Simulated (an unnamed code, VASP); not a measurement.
# Two plane-wave programs on P4C

INCAR

```
SYSTEM = P4C
ALGO = Normal ; EDIFF = 1E-6
ENCUT = 520 ; GGA = PE
ISIF = 2 ; ISMEAR = 0
LASPH = .TRUE. ; LCHARG = .FALSE.
LREAL = .FALSE. ; LWAVE = .FALSE.
NBANDS = 20 ; NELM = 100
PREC = Accurate ; SIGMA = 0.1
```

The input KPOINTS:

```
k-points
0
G
  4 4 4
  0 0 0
```

POSCAR

```
P4C
1.0
   -2.9828642600      2.9828642600      2.9828642600
    2.9828642600     -2.9828642600      2.9828642600
    2.9828642600      2.9828642600     -2.9828642600
P C
4 1
Direct
    0.0000000000      0.6305807800      0.0000000000
    0.3694192200      0.3694192200      0.3694192200
    0.0000000000      0.0000000000      0.6305807800
    0.6305807800      0.0000000000      0.0000000000
    0.0000000000      0.0000000000      0.0000000000
```

Input for the unnamed code:

```yaml
crystal:
  lattice:
    - [-2.98286426, 2.98286426, 2.98286426]
    - [2.98286426, -2.98286426, 2.98286426]
    - [2.98286426, 2.98286426, -2.98286426]
  atoms:
    - { symbol: P, position: [0.0, 0.63058078, 0.0] }
    - { symbol: P, position: [0.36941922, 0.36941922, 0.36941922] }
    - { symbol: P, position: [0.0, 0.0, 0.63058078] }
    - { symbol: P, position: [0.63058078, 0.0, 0.0] }
    - { symbol: C, position: [0.0, 0.0, 0.0] }
basis:
  ecutwfc: 420
kpoints:
  mp_grid: { grid: [4, 4, 4] }
hamiltonian:
  xc: pbe
scf:
  occupations: { method: gaussian, width: 0.1 }
  lower_state_search: "off"
output:
  forces: true
  stress: true
  eigenvalues: true
```

Change from the starting cell: species swapped into the GeF4 type (I-43m, No. 217).

Alike in both runs: task single point; functional PBE; k mesh 4 × 4 × 4; occupations gaussian, width 0.1 eV; no spin polarisation.

```csv
,VASP,unnamed code
version,VASP 6.6.1,unnamed code
potentials or method,"VASP PAW PBE potentials, release 64 (P, C)","scalar-relativistic, plane waves, PAW"
plane-wave cutoff (eV),520,420
valence electrons in the cell,24,24
```

```tsv
	VASP	unnamed code	unnamed code less VASP
gap on the k mesh at the Fermi level (eV)	none	none	-
pressure (GPa)	-11.5	-11.4	+0.13
rms of the force components (eV/Å)	0.038	0.022	-0.0161
```

Atom by atom the forces differ by 0.016 eV/Å (rms over components). A gap of «none» marks a metal or a gap that the smearing closes.

The k mesh is coarse, so the values compare programs but aren't converged.

Time and hardware:

- unnamed code: 1.7 s of wall time on 1 thread of an Intel Xeon at 2.7 GHz, started by `dft run input.yaml --threads 1 --pin off --max-ram 2560MiB --backend cpu --events-out ev --progress --plain --runs-dir out`.

Each run was timed once on a host shared with other jobs, which can slow it. A run may also have computed things that aren't shown. The unnamed code was a development build. These times show the scale of the cost.
